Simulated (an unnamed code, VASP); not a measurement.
Ga2SeS: VASP beside the unnamed code

Contents of INCAR:

```
SYSTEM = Ga2SeS
PREC = Accurate
ENCUT = 500
EDIFF = 1E-6
ISMEAR = 0
SIGMA = 0.05
LREAL = .FALSE.
LASPH = .TRUE.
NELM = 120
ALGO = Normal
ISIF = 2
LWAVE = .FALSE.
LCHARG = .FALSE.
GGA = CA
NBANDS = 48
GGA_COMPAT = .FALSE.
```

Contents of KPOINTS:

```
Automatic mesh
0
G
  9 9 2
  0 0 0
```

Contents of POSCAR:

```
Ga2SeS
1.0
    3.6247067120      0.0000000000      0.0000000000
   -1.8123533560      3.1390880939      0.0000000000
    0.0000000000      0.0000000000     15.4838738876
Ga Se S
4 2 2
Direct
    0.2505680163      0.6666666667      0.3201595637
    0.7494319837      0.3333333333      0.6798404363
    0.7451743820      0.3333333333      0.8352664845
    0.2548256180      0.6666666667      0.1647335155
    0.5845187358      0.3333333333      0.3978463794
    0.4154812642      0.6666666667      0.6021536206
    0.4108497935      0.6666666667      0.9021282674
    0.5891502065      0.3333333333      0.0978717326
```

Input for the unnamed code:

```yaml
crystal:
  lattice:
    - [3.624706712, 0.0, 0.0]
    - [-1.812353356, 3.1390880939, 0.0]
    - [0.0, 0.0, 15.4838738876]
  atoms:
    - { symbol: Ga, position: [0.2505680163, 0.6666666667, 0.3201595637] }
    - { symbol: Ga, position: [0.7494319837, 0.3333333333, 0.6798404363] }
    - { symbol: Ga, position: [0.745174382, 0.3333333333, 0.8352664845] }
    - { symbol: Ga, position: [0.254825618, 0.6666666667, 0.1647335155] }
    - { symbol: Se, position: [0.5845187358, 0.3333333333, 0.3978463794] }
    - { symbol: Se, position: [0.4154812642, 0.6666666667, 0.6021536206] }
    - { symbol: S, position: [0.4108497935, 0.6666666667, 0.9021282674] }
    - { symbol: S, position: [0.5891502065, 0.3333333333, 0.0978717326] }
basis:
  ecutwfc: 420
kpoints:
  mp_grid: { grid: [9, 9, 2] }
hamiltonian:
  xc: lda
scf:
  occupations: { method: gaussian, width: 0.05 }
output:
  forces: true
  stress: true
  eigenvalues: true
```

Change from the starting cell: mode 4 frozen in at -0.300 Å, equal normal strain along x and y +0.0000.

Alike in both runs: task single point; functional LDA; k mesh 9 × 9 × 2; occupations gaussian, width 0.05 eV; no spin polarisation.

|  | VASP | unnamed code |
| --- | --- | --- |
| version | VASP 6.6.1 | unnamed code |
| potentials or method | VASP PAW LDA potentials, release 64 (Ga_d, Se, S), cutoff 500 eV | scalar-relativistic, plane waves, PAW |
| valence electrons in the cell | 76 | 96 |

|  | VASP | unnamed code | unnamed code less VASP |
| --- | --- | --- | --- |
| gap on the k mesh at the Fermi level (eV) | 1.16 | 1.17 | +0.001 |
| least direct gap on the mesh (eV) | 1.19 | 1.17 | -0.021 |
| pressure (GPa) | 0.3 | 0.1 | -0.16 |
| traceless stress, the component that is largest in VASP (GPa) | 0.19 | 0.17 | -0.027 |
| rms of the force components (eV/Å) | 0.024 | 0.024 | +0.0003 |

LDA's correlation is that of Perdew and Zunger in VASP and of Perdew and Wang (1992) in the unnamed code. Atom by atom the forces differ by 0.016 eV/Å (rms over components). VASP's potentials hold 76 valence electrons a cell and the unnamed code's 96, so a difference there can come from the potentials and not from the codes.

Time and hardware:

- unnamed code: 14 s of wall time on 2 threads of an Intel Xeon 6975P-C (Granite Rapids), started by `dft run input.yaml --threads 2 --pin off --max-ram 4096MiB --backend cpu --events-out ev --progress --plain --runs-dir out`.

Each run was timed once on a shared host, so it is rough. A time includes anything else that the run computed. The unnamed code was a development build.
